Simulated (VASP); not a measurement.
# YbB2 (P6/mmm) in VASP: a series of runs, part 2 of 2

VASP 6.6.1. The steps go on from the part before.

## 3. Single point, LDA

The input, INCAR:

```
SYSTEM = YbB2
PREC = Accurate
ENCUT = 600
EDIFF = 1E-6
ISMEAR = -1
SIGMA = 0.2
LREAL = .False.
LASPH = .True.
NELM = 200
ALGO = Normal
ISIF = 2
LWAVE = .False.
LCHARG = .False.
GGA = CA
NBANDS = 22
GGA_COMPAT = .False.
LMAXMIX = 6
```

The input, KPOINTS:

```
Automatic mesh
0
Gamma
  7 7 6
  0 0 0
```

The input, POSCAR:

```
YbB2
1.0
    3.2503000000      0.0000000000      0.0000000000
   -1.6251500000      2.8148423700      0.0000000000
    0.0000000000      0.0000000000      3.7315000000
Yb B
1 2
Direct
    0.0000000000      0.0000000000      0.0000000000
    0.3333333300      0.6666666700      0.5000000000
    0.6666666700      0.3333333300      0.5000000000
```

Potentials or basis: VASP PAW PBE potentials, release 64 (Yb, B).

Launch:

```bash
> cat potpaw_PBE.64/Yb/POTCAR potpaw_PBE.64/B/POTCAR > POTCAR
> mpirun -np 1 vasp_std > vasp.out
```

OUTCAR:

```text
SYSTEM = YbB2
   PREC = Accurate
   ENCUT = 600
   EDIFF = 1E-6
   ISMEAR = -1
   LREAL = .False.
   LASPH = .True.
   NELM = 200
   ISIF = 2
   GGA = CA

 ion  position               nearest neighbor table
   1  0.000  0.000  0.000-   2 2.65   3 2.65   2 2.65   3 2.65   3 2.65   3 2.65   2 2.65   2 2.65
                             3 2.65   3 2.65   2 2.65   2 2.65
   2  0.333  0.667  0.500-   3 1.88   3 1.88   3 1.88   1 2.65   1 2.65   1 2.65   1 2.65   1 2.65
                             1 2.65
   3  0.667  0.333  0.500-   2 1.88   2 1.88   2 1.88   1 2.65   1 2.65   1 2.65   1 2.65   1 2.65
                             1 2.65

  LATTYP: Found a hexagonal cell.
 ALAT       =     3.2503000000
 C/A-ratio  =     1.1480478725

  Lattice vectors:

 A1 = (   3.2503000000,   0.0000000000,   0.0000000000)
 A2 = (  -1.6251500000,   2.8148423700,   0.0000000000)
 A3 = (   0.0000000000,   0.0000000000,   3.7315000000)

Analysis of symmetry for initial positions (statically):
=====================================================================
 Subroutine PRICEL returns:
 Original cell was already a primitive cell.

 Routine SETGRP: Setting up the symmetry group for a
 hexagonal supercell.

 Subroutine GETGRP returns: Found 24 space group operations
 (whereof 24 operations were pure point group operations)
 out of a pool of 24 trial point group operations.

The static configuration has the point symmetry D_6h.

Analysis of symmetry for dynamics (positions and initial velocities):
=====================================================================
 Subroutine PRICEL returns:
 Original cell was already a primitive cell.

 Routine SETGRP: Setting up the symmetry group for a
 hexagonal supercell.

 Subroutine GETGRP returns: Found 24 space group operations
 (whereof 24 operations were pure point group operations)
 out of a pool of 24 trial point group operations.

The dynamic configuration has the point symmetry D_6h.

[... 111 lines left out ...]
   NELECT =      30.0000    total number of electrons
   NUPDOWN=      -1.0000    fix difference up-down
   EMIN   =  10.00;   EMAX   =-10.00  energy-range for DOS
   EFERMI =   0.00;   METHOD = LEGACY
   ISMEAR =    -1;   SIGMA  =   0.20  broadening in eV -4-tet -1-fermi 0-gaus
   EFERMI_NEDOS =   21; number of points for ismear=-14 and -15
   IALGO  =     38    algorithm
   IMIX   =      4    mixing-type and parameters
     AMIX     =   0.40;   BMIX     =  1.00
     AMIX_MAG =   1.60;   BMIX_MAG =  1.00
  volume/ion in A,a.u.               =      11.38        76.80
  Fermi-wavevector in a.u.,A,eV,Ry     =   1.568056  2.963196 33.454003  2.458800
  Thomas-Fermi vector in A             =   2.670144
   LORBIT       =      0    0 simple, 1 ext, 2 COOP (PROOUT), +10 PAW based schemes
   GGA     = CA    functional components
   LHFCALC =     F    Hartree Fock is set to
   AEXX    =    0.0000 exact exchange contribution
   IVDW    =     0    specifies the selected vdW correction
   LEPSILON=     F    determine dielectric tensor
   LRPA    =     F    only Hartree local field effects (RPA)
 non-spin polarized calculation
  energy-cutoff  :      600.00
  volume of cell :       34.14
 maximum number of plane-waves:      1166
 NGX is ok and might be reduce to    28

 number of electron      29.9999995 magnetization

 Free energy of the ion-electron system (eV)
  ---------------------------------------------------
  ext. energy  EPLUGINS =         0.00000000
  ---------------------------------------------------
  free energy    TOTEN  =       -20.56394147 eV

  energy without entropy =      -20.09192871  energy(sigma->0) =      -20.32793509

 E-fermi :   3.8475     XC(G=0): -12.5783

 val. band max:        3.7881264444   @ k =   0.1429  -0.0000   0.5000
 cond. band min:       3.8619334786   @ k =   0.2857   0.1429   0.5000
 fundamental gap:      0.0738070342
 Fermi energy:         3.8474542383

 k-point     1 :       0.0000    0.0000    0.0000
  band No.  band energies     occupation
      1     -46.9103      2.00000
      2     -19.3108      2.00000
      3     -18.8939      2.00000
      4     -18.8939      2.00000
      5      -7.1281      2.00000
      6       2.2468      1.99933
[... 589 lines left out ...]
     21      13.0018      0.00000
     22      14.2853      0.00000

 [... further k-points ...]
[... 5 lines left out ...]
  --------------------------------------------------------------------------------------
  -------------------------------------------------------------------------------------
  Total       -1.8842584     -1.8842584     -0.3266984      0.0000000      0.0000000      0.0000000
  in kB      -88.4280542    -88.4280542    -15.3319243      0.0000000      0.0000000      0.0000000
  external PRESSURE =     -64.0626776 kB  Pullay stress =       0.0000000 kB

 VOLUME and BASIS-vectors are now :
 -----------------------------------------------------------------------------
  energy-cutoff  :      600.00
  volume of cell :       34.14
      direct lattice vectors                 reciprocal lattice vectors
     3.250300000  0.000000000  0.000000000     0.307663908  0.177629840  0.000000000
    -1.625150000  2.814842370  0.000000000     0.000000000  0.355259680  0.000000000
     0.000000000  0.000000000  3.731500000     0.000000000  0.000000000  0.267988744

 POSITION                                       TOTAL-FORCE (eV/Angst)
 -----------------------------------------------------------------------------------
      0.00000      0.00000      0.00000         0.000000      0.000000      0.000000
     -0.00000      1.87656      1.86575        -0.000000      0.000000      0.000000
      1.62515      0.93828      1.86575         0.000000      0.000000     -0.000000
 -----------------------------------------------------------------------------------
    total drift:                               -0.000000     -0.000000     -0.000000

  FREE ENERGIE OF THE ION-ELECTRON SYSTEM (eV)
  ---------------------------------------------------
  free  energy   TOTEN  =       -20.5639414718 eV

  energy  without entropy=      -20.0919287075  energy(sigma->0) =      -20.32793509
```

Wall time 73 s (1 thread of Intel Xeon (Emerald Rapids), shared host); peak memory 0.18 GiB.

What came out:

```yaml
Free_energy: -20.5639 eV
Pressure: -6.4 GPa
Band_gap_on_the_k_mesh: zero (bands 15 and 16 overlap by 1.38 eV)
```

Caveat: the stress differs along the axes, from -9 to -2 GPa; the PAW data sets were made with another functional, which shifts forces and pressure a little; spin-orbit coupling is left out, which moves the levels of the heavy elements.

## 4. Single point, LDA

The input, INCAR:

```
ALGO     = Normal         # electronic algorithm
EDIFF    = 1E-6           # SCF threshold, eV
ENCUT    = 600            # plane-wave cutoff, eV
GGA      = CA             # functional
GGA_COMPAT= F            
ISIF     = 2              # what is computed and relaxed
ISMEAR   = -1             # smearing method
LASPH    = T              # aspherical terms in the spheres
LCHARG   = F              # write CHGCAR
LMAXMIX  = 6              # l up to which the mixer works
LREAL    = F              # projectors in reciprocal space
LWAVE    = F              # write WAVECAR
NBANDS   = 22             # bands
NELM     = 200            # most SCF steps
PREC     = Accurate       # precision mode
SIGMA    = 0.1            # smearing width, eV
```

The input, KPOINTS:

```
k-points
0
Gamma
  7 7 6
```

POSCAR is that of step 3.

Launch:

```bash
> cat potpaw_PBE.64/Yb/POTCAR potpaw_PBE.64/B/POTCAR > POTCAR
> mpirun -np 1 vasp_std > vasp.out
```

It took 89 s on 1 thread of Intel Xeon 8481C, shared host; peak memory 0.18 GiB.

Results (log left out):

| Quantity | Value |
| --- | --- |
| Free energy | -20.3738 eV |
| Pressure | -6.1 GPa |
| Band gap on the k mesh | zero (bands 15 and 16 overlap by 1.33 eV) |

Stress tensor (GPa, compression positive):
```
-8.72  0.00  0.00
 0.00 -8.72  0.00
 0.00  0.00 -0.80
```

Levels at points of the mesh, in eV from the Fermi level:
```tsv
k point	band 11	band 12	band 13	band 14	band 15	band 16	band 17	band 18	band 19	band 20
(0.00, 0.00, 0.00)	-0.55	-0.53	-0.53	-0.42	-0.27	0.09	6.32	6.70	6.70	6.71
(0.00, 0.00, 0.50)	-0.44	-0.44	-0.42	0.97	0.97	3.26	3.26	4.00	4.00	4.45
```

Caveat: the stress differs along the axes, from -9 to -1 GPa; the PAW data sets were made with another functional, which shifts forces and pressure a little; spin-orbit coupling is left out, which moves the levels of the heavy elements. Spin polarisation is off, so any magnetic state and its effect on volume and gap are missing.

## 5. Single point, LDA

The input, INCAR:

```
SYSTEM = YbB2
PREC     = Accurate       ! precision mode
ENCUT    = 600            ! plane-wave cutoff, eV
EDIFF    = 1E-6           ! SCF threshold, eV
ISMEAR   = -1             ! smearing method
SIGMA    = 0.5            ! smearing width, eV
LREAL    = .False.        ! projectors in reciprocal space
LASPH    = .True.         ! aspherical terms in the spheres
NELM     = 200            ! most SCF steps
ALGO     = Normal         ! electronic algorithm
ISIF     = 2              ! what is computed and relaxed
LWAVE    = .False.        ! write WAVECAR
LCHARG   = .True.         ! write CHGCAR
GGA      = CA             ! functional
LELF     = .True.         ! ELF
LVHAR    = .True.       
NBANDS   = 22             ! bands
GGA_COMPAT= .False.      
LMAXMIX  = 6              ! l up to which the mixer works
```

The input, KPOINTS:

```
Automatic mesh
0
Gamma
  7 7 6
  0 0 0
```

POSCAR is that of step 4.

Launch:

```bash
> cat potpaw_PBE.64/Yb/POTCAR potpaw_PBE.64/B/POTCAR > POTCAR
> mpirun -np 1 vasp_std > vasp.out
```

Run time: 2 min. Hardware: 1 thread of Intel Xeon 8481C, shared host; peak memory 0.18 GiB.

Results (log left out):

```
Free energy            : -21.5474 eV
Pressure               : -26.7 GPa
Band gap on the k mesh : zero (bands 15 and 16 overlap by 1.40 eV)
```

Stress tensor (GPa, compression positive):
```
-28.80   0.00   0.00
  0.00 -28.80   0.00
  0.00   0.00 -22.48
```

Levels at points of the mesh, in eV from the Fermi level:
```csv
k point,band 13,band 14,band 15,band 16,band 17,band 18
"(0.00, 0.00, 0.00)",-0.81,-0.81,-0.65,-0.58,6.05,6.36
"(0.00, 0.00, 0.50)",-1.49,0.56,0.56,2.93,2.93,3.65
```

Caveat: the stress differs along the axes, from -29 to -22 GPa; so wide a smearing shifts energies and pressures; the PAW data sets were made with another functional, which shifts forces and pressure a little; spin-orbit coupling is left out, which moves the levels of the heavy elements. Spin polarisation is off, so any magnetic state and its effect on volume and gap are missing.

## 6. Overview

| smearing | gap on the mesh (eV) | pressure (GPa) |
| --- | --- | --- |
| fermi-dirac 0.3 eV | none | -6.3 |
| fermi-dirac 0.2 eV | none | -6.4 |
| fermi-dirac 0.1 eV | none | -6.1 |
| fermi-dirac 0.5 eV | none | -26.7 |

Alike in all rows: task single point; level LDA; potentials or basis VASP PAW PBE potentials, release 64 (Yb, B); no spin polarisation; cell as given; k mesh 7 × 7 × 6; cutoff (eV) 600.

Caveats: the PAW data sets were made with another functional, which shifts forces and pressure a little; spin-orbit coupling is left out, which moves the levels of the heavy elements; the stress differs along the axes, from -9 to -2 GPa (at least some runs); so wide a smearing shifts energies and pressures (at least some runs); the stress differs along the axes, from -9 to -1 GPa (at least some runs); the stress differs along the axes, from -29 to -22 GPa (at least some runs).

Total energies depend on the potentials used, so only differences within one code and one set of settings carry meaning.

The gap in the log of VASP goes by the Fermi energy; the results here count the filled bands.